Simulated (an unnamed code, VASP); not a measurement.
## One calculation of Cs3As2Au2, two programs

```xyz
7
Lattice="4.5985 0.0000 0.0000 0.0000 4.5985 0.0000 0.0000 0.0000 18.3100" Properties=species:S:1:pos:R:3 pbc="T T T"
Cs    0.0000    2.2992    4.0651
Cs    2.2992    0.0000   14.2448
Cs    0.0000    0.0000    9.1550
As    0.0000    2.2992   16.0151
As    2.2992    0.0000    2.2948
Au    0.0000    0.0000   16.9296
Au    0.0000    0.0000    1.3804
```

Alike in both runs: functional PBE; k mesh 8 × 8 × 4; occupations gaussian, width 0.1 eV; no spin polarisation.

The unnamed code relaxed the structure, and its values are those at the end. VASP's run is a single point on that final structure, the one shown.

```csv
,VASP,unnamed code
version,VASP 6.6.1,unnamed code
potentials or method,"VASP PAW PBE potentials, release 64 (Cs_sv, As, Au)","scalar-relativistic, plane waves, PAW"
plane-wave cutoff (eV),520,420
valence electrons in the cell,59,95
```

|  | VASP | unnamed code | unnamed code less VASP |
| --- | --- | --- | --- |
| gap on the k mesh at the Fermi level (eV) | none | none | - |
| pressure (GPa) | 0.0 | 0.0 | -0.01 |
| rms of the force components (eV/Å) | 0.005 | 0.001 | -0.0047 |

A gap of «none» marks a metal or a gap that the smearing closes. VASP's potentials hold 59 valence electrons a cell and the unnamed code's 95, so a difference there can come from the potentials and not from the codes.

Neither program's run includes spin-orbit coupling.

Run times:

|  | unnamed code | VASP |
| --- | --- | --- |
| wall time | 82 min | not given |
| run on | 1 thread | 1 core |
| processor | Arm Neoverse N1 | Intel Xeon 8259CL |
| launch command | `dft run input.yaml --threads 1 --pin off --max-ram 2560MiB --backend cpu --events-out ev --progress --plain --runs-dir out` | `mpirun -np 1 vasp_std > vasp.out` |

Each time is that of a single run on a host shared with other jobs, which can slow it. The unnamed code's time covers its whole relaxation, of 27 steps. The unnamed code was a development build. These times show the scale of the cost.
